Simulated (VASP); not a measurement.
# La4TaO (F-43m) in VASP: relaxation of cell and atoms with PBE

Aim: the relaxation of cell and atoms of La4TaO with PBE.

Everything below comes from runs of VASP 6.6.1. Logs are shortened: lines on timing, memory, paths and dates and some standing lists are left out, and cuts for length are marked.

## Step 1: The cell of the first run

Symmetry: F-43m, No. 216, cubic system. The conventional cell has a = 8.785 Å, b = 8.785 Å, c = 8.785 Å, α = 90.00°, β = 90.00°, γ = 90.00°. La (site symmetry 3m) has 6 La at 3.08 to 3.13 Å and 3 Ta at 3.64 Å and 3 O at 3.65 Å within 4.1 Å. Within 4.8 Å of Ta (site symmetry -43m) lie 12 La at 3.64 Å and 4 O at 3.80 Å. O (site symmetry -43m) has 12 La at 3.65 Å and 4 Ta at 3.80 Å within 4.8 Å.

The cell was generated, and may not be a known phase.

## Step 2: Relaxation of cell and atoms, PBE

Contents of INCAR:

```
SYSTEM = La4TaO
PREC = Accurate ; ENCUT = 600
EDIFF = 1E-6 ; ISMEAR = 0
SIGMA = 0.1 ; LREAL = .False.
LASPH = .True. ; NELM = 80
ALGO = Normal ; ISIF = 3
LWAVE = .False. ; LCHARG = .False.
GGA = PE ; IBRION = 2
NSW = 100 ; EDIFFG = -0.01
```

Contents of KPOINTS:

```
Automatic mesh
0
Gamma
  8 8 8
  0 0 0
```

Contents of POSCAR:

```
La4TaO
1.0
    0.0000000000      4.3927228156      4.3927228156
    4.3927228156      0.0000000000      4.3927228156
    4.3927228156      4.3927228156      0.0000000000
La Ta O
4 1 1
Direct
    0.6239061648      0.6239061648      0.6239061648
    0.6239061648      0.6239061648      0.1282815055
    0.1282815055      0.6239061648      0.6239061648
    0.6239061648      0.1282815055      0.6239061648
    0.2500000000      0.2500000000      0.2500000000
    0.0000000000      0.0000000000      0.0000000000
```

Potentials or basis: VASP PAW PBE potentials, release 64 (La, Ta_pv, O).

Started as:

```sh
> cat potpaw_PBE.64/La/POTCAR potpaw_PBE.64/Ta_pv/POTCAR potpaw_PBE.64/O/POTCAR > POTCAR
> mpirun -np 1 vasp_std > vasp.out
```

OUTCAR:

```text
SYSTEM = La4TaO
   PREC = Accurate
   ENCUT = 600
   EDIFF = 1E-6
   ISMEAR = 0
   LREAL = .False.
   LASPH = .True.
   NELM = 80
   ISIF = 3
   GGA = PE
   IBRION = 2
   NSW = 100
   EDIFFG = -0.01

 ion  position               nearest neighbor table
   1  0.624  0.624  0.624-   2 3.08   3 3.08   4 3.08   3 3.13   4 3.13   2 3.13   5 3.64   5 3.64
                             5 3.64
   2  0.624  0.624  0.128-   1 3.08   3 3.08   4 3.08   4 3.13   3 3.13   1 3.13   5 3.64   5 3.64
                             5 3.64
   3  0.128  0.624  0.624-   1 3.08   2 3.08   4 3.08   4 3.13   2 3.13   1 3.13   5 3.64   5 3.64
                             5 3.64
   4  0.624  0.128  0.624-   1 3.08   2 3.08   3 3.08   3 3.13   2 3.13   1 3.13   5 3.64   5 3.64
                             5 3.64
   5  0.250  0.250  0.250-   3 3.64   4 3.64   2 3.64   1 3.64   1 3.64   1 3.64   3 3.64   2 3.64
                             3 3.64   4 3.64   2 3.64   4 3.64
   6  0.000  0.000  0.000-

  LATTYP: Found a face centered cubic cell.
 ALAT       =     8.7854456312

  Lattice vectors:

 A1 = (   0.0000000000,   4.3927228156,   4.3927228156)
 A2 = (   4.3927228156,   0.0000000000,   4.3927228156)
 A3 = (   4.3927228156,   4.3927228156,   0.0000000000)

Analysis of symmetry for initial positions (statically):
=====================================================================
 Subroutine PRICEL returns:
 Original cell was already a primitive cell.

 Routine SETGRP: Setting up the symmetry group for a
 face centered cubic supercell.

 Subroutine GETGRP returns: Found 24 space group operations
 (whereof 24 operations were pure point group operations)
 out of a pool of 48 trial point group operations.

The static configuration has the point symmetry T_d .

Analysis of symmetry for dynamics (positions and initial velocities):
=====================================================================
 Subroutine PRICEL returns:
 Original cell was already a primitive cell.

 Routine SETGRP: Setting up the symmetry group for a
 face centered cubic supercell.

 Subroutine GETGRP returns: Found 24 space group operations
 (whereof 24 operations were pure point group operations)
 out of a pool of 48 trial point group operations.

The dynamic configuration has the point symmetry T_d .

 Subroutine INISYM returns: Found 24 space group operations
 (whereof 24 operations are pure point group operations),
 and found     1 'primitive' translations

----------------------------------------------------------------------------------------

                                     Primitive cell

  volume of cell :     169.5241

[... 110 lines left out ...]
   EFERMI =   0.00;   METHOD = LEGACY
   ISMEAR =     0;   SIGMA  =   0.10  broadening in eV -4-tet -1-fermi 0-gaus
   EFERMI_NEDOS =   21; number of points for ismear=-14 and -15
   IALGO  =     38    algorithm
   IMIX   =      4    mixing-type and parameters
     AMIX     =   0.40;   BMIX     =  1.00
     AMIX_MAG =   1.60;   BMIX_MAG =  1.00
  volume/ion in A,a.u.               =      28.25       190.67
  Fermi-wavevector in a.u.,A,eV,Ry     =   1.164415  2.200425 18.447614  1.355861
  Thomas-Fermi vector in A             =   2.300953
   LORBIT       =      0    0 simple, 1 ext, 2 COOP (PROOUT), +10 PAW based schemes
   GGA     = PE    functional components
   LHFCALC =     F    Hartree Fock is set to
   AEXX    =    0.0000 exact exchange contribution
   IVDW    =     0    specifies the selected vdW correction
   LEPSILON=     F    determine dielectric tensor
   LRPA    =     F    only Hartree local field effects (RPA)
 conjugate gradient relaxation of ions
 non-spin polarized calculation
 Gauss-broadening in eV      SIGMA  =   0.10
  energy-cutoff  :      600.00
  volume of cell :      169.52
 maximum number of plane-waves:      5717
 NGX is ok and might be reduce to    50

--------------------------------------- Ionic step        1  -------------------------------------------

 number of electron      61.0000003 magnetization

 Free energy of the ion-electron system (eV)
  ---------------------------------------------------
  ext. energy  EPLUGINS =         0.00000000
  ---------------------------------------------------
  free energy    TOTEN  =       -30.84100976 eV

  energy without entropy =      -30.79926146  energy(sigma->0) =      -30.82013561

------------------------ aborting loop because EDIFF is reached ----------------------------------------

  FORCE on cell =-STRESS in cart. coord.  units (eV):
  Direction    XX          YY          ZZ          XY          YZ          ZX
  --------------------------------------------------------------------------------------
  -------------------------------------------------------------------------------------
  Total       -0.3110094     -0.3110094     -0.3110094      0.0000000     -0.0000000      0.0000000
  in kB       -2.9393594     -2.9393594     -2.9393594      0.0000000     -0.0000000      0.0000000
  external PRESSURE =      -2.9393594 kB  Pullay stress =       0.0000000 kB
[... 107 lines left out ...]
--------------------------------------- Ionic step        4  -------------------------------------------

 number of electron      61.0000004 magnetization

 Free energy of the ion-electron system (eV)
  ---------------------------------------------------
  ext. energy  EPLUGINS =         0.00000000
  ---------------------------------------------------
  free energy    TOTEN  =       -30.84354133 eV

  energy without entropy =      -30.80260815  energy(sigma->0) =      -30.82307474

 E-fermi :   7.2677     XC(G=0):  -9.9852

 val. band max:        7.2627118512   @ k =  -0.3750   0.3750   0.1250
 cond. band min:       7.2720156384   @ k =   0.3750   0.0000   0.0000
 fundamental gap:      0.0093037873
 Fermi energy:         7.2676847133

 k-point     1 :       0.0000    0.0000    0.0000
  band No.  band energies     occupation
      1     -27.4300      2.00000
      2     -27.4300      2.00000
      3     -27.4300      2.00000
      4     -25.8010      2.00000
      5     -24.8608      2.00000
      6     -24.8608      2.00000
[... 925 lines left out ...]
     35       8.0544      0.00000
     36       8.3067      0.00000

 [... further k-points ...]

------------------------ aborting loop because EDIFF is reached ----------------------------------------

  FORCE on cell =-STRESS in cart. coord.  units (eV):
  Direction    XX          YY          ZZ          XY          YZ          ZX
  --------------------------------------------------------------------------------------
  -------------------------------------------------------------------------------------
  Total        0.0190027      0.0190027      0.0190027      0.0000000      0.0000000     -0.0000000
  in kB        0.1808541      0.1808541      0.1808541      0.0000000      0.0000000     -0.0000000
  external PRESSURE =       0.1808541 kB  Pullay stress =       0.0000000 kB
[... 21 lines left out ...]
  FREE ENERGIE OF THE ION-ELECTRON SYSTEM (eV)
  ---------------------------------------------------
  free  energy   TOTEN  =       -30.8435413326 eV

  energy  without entropy=      -30.8026081549  energy(sigma->0) =      -30.82307474

 reached required accuracy - stopping structural energy minimisation
```

OSZICAR:

```text
N       E                     dE             d eps       ncg     rms          rms(c)
DAV:   1     0.853882781473E+03    0.85388E+03   -0.24143E+04  2088   0.269E+03
DAV:   2     0.181449560195E+03   -0.67243E+03   -0.65958E+03  3144   0.512E+02
DAV:   3     0.131378187161E+01   -0.18014E+03   -0.17807E+03  3520   0.311E+02
DAV:   4    -0.312634434065E+02   -0.32577E+02   -0.31386E+02  4024   0.127E+02
[... 40 lines left out ...]
DAV:   5    -0.308435464261E+02   -0.13160E-05   -0.79088E-05  3928   0.499E-02    0.106E-02
DAV:   6    -0.308435442142E+02    0.22119E-05   -0.93462E-06  2704   0.209E-02    0.659E-03
DAV:   7    -0.308435425347E+02    0.16795E-05   -0.50256E-06  2296   0.175E-02    0.453E-03
DAV:   8    -0.308435413806E+02    0.11541E-05   -0.16364E-06  1492   0.169E-02    0.874E-04
DAV:   9    -0.308435413326E+02    0.48051E-07   -0.93653E-07  1360   0.162E-02
   4 F= -.30843541E+02 E0= -.30823075E+02  d E =-.895871E-04
```

Wall time 9.9 min (1 thread of Intel Xeon 6975P-C (Granite Rapids), shared host); peak memory 0.5 GiB.

Results:

* Free energy: -30.8435 eV
* Relaxed volume: 28.06 Å³/atom
* Relaxed cell: a = 6.198 Å, b = 6.198 Å, c = 6.198 Å, α = 60.00°, β = 60.00°, γ = 60.00°
* Space group after relaxing (to 0.1 Å): F-43m (No. 216)
* Energy gained by relaxing: 0.4 meV/atom
* Ionic steps: 4
* Pressure after relaxing: 0.0 GPa
* Largest force after relaxing: 0.004 eV/Å
* Band gap on the k mesh: zero (an odd number of electrons rules out a gap without spin polarisation)

Forces in eV/Å, atoms in the order of the input:
```
La  -0.003 -0.003 -0.003
La   0.003  0.003 -0.003
La  -0.003  0.003  0.003
La   0.003 -0.003  0.003
Ta   0.000  0.000  0.000
O    0.000  0.000  0.000
```

The path:
```
step  energy change (eV)  largest force (eV/Å)  pressure (GPa)  volume (Å³)
   1              0.0000                0.1073           -0.29       169.52
   2             -0.0024                0.0249            0.03       168.26
   3             -0.0024                0.0180            0.05       168.17
   4             -0.0025                0.0044            0.02       168.34
```

Final structure:
```cif
data_structure
_symmetry_space_group_name_H-M 'P 1'
_symmetry_Int_Tables_number 1
_cell_length_a 6.1978
_cell_length_b 6.1978
_cell_length_c 6.1978
_cell_angle_alpha 60.000
_cell_angle_beta 60.000
_cell_angle_gamma 60.000
_cell_volume 168.34
loop_
_atom_site_label
_atom_site_type_symbol
_atom_site_fract_x
_atom_site_fract_y
_atom_site_fract_z
_atom_site_occupancy
La1 La 0.62347 0.62347 0.62347 1
La2 La 0.62347 0.62347 0.12958 1
La3 La 0.12958 0.62347 0.62347 1
La4 La 0.62347 0.12958 0.62347 1
Ta1 Ta 0.25000 0.25000 0.25000 1
O1 O 0.00000 0.00000 0.00000 1
```

Levels at points of the mesh, in eV from the Fermi level:
```csv
k point,band 27,band 28,band 29,band 30,band 31,band 32,band 33,band 34,band 35,band 36
"(0.00, 0.00, 0.00)",-1.38,-1.38,-0.39,-0.39,0.17,0.17,0.17,0.80,0.80,1.12
"(0.50, 0.00, 0.00)",-0.70,-0.70,-0.49,-0.49,-0.05,0.24,0.24,1.04,1.04,1.15
"(0.50, 0.50, 0.00)",-0.80,-0.56,-0.56,-0.48,0.02,0.41,0.41,0.45,1.35,1.43
```

Caveat: spin-orbit coupling is left out, which moves the levels of the heavy elements.
